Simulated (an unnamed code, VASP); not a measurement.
GaSb in VASP and in the unnamed code

```
Ga Sb
1.0
     4.27400    0.00000    0.00000
    -2.13700    3.70139    0.00000
     0.00000    0.00000   28.00000
Ga Sb
1 1
Direct
  0.33333 0.66667 0.50000
  0.66667 0.33333 0.50000
```

Alike in both runs: task single point; functional PBE; dispersion D3(BJ); k mesh 9 × 9 × 1; occupations gaussian, width 0.01 eV; no spin polarisation.

|  | VASP | unnamed code |
| --- | --- | --- |
| version | VASP 6.6.1 | unnamed code |
| potentials or method | VASP PAW PBE potentials, release 64 (Ga_d, Sb), cutoff 400 eV | scalar-relativistic, plane waves, PAW |
| valence electrons in the cell | 18 | 28 |

|  | VASP | unnamed code | unnamed code less VASP |
| --- | --- | --- | --- |
| gap on the k mesh at the Fermi level (eV) | 0.15 | 0.14 | -0.004 |
| least direct gap on the mesh (eV) | 0.93 | 0.93 | -0.003 |

VASP's potentials hold 18 valence electrons a cell and the unnamed code's 28, so a difference there can come from the potentials and not from the codes.

Neither program's run includes spin-orbit coupling.

Cost of the runs:

- unnamed code: 10 s of wall time on 1 thread of an Arm Neoverse V1, started by `dft run input.yaml --threads 1 --pin off --max-ram 3072MiB --backend cpu --events-out ev --progress --plain --runs-dir out`.

Each time is that of a single run on a shared host, so it is rough. A run may also have computed things that aren't shown. The unnamed code was a development build.
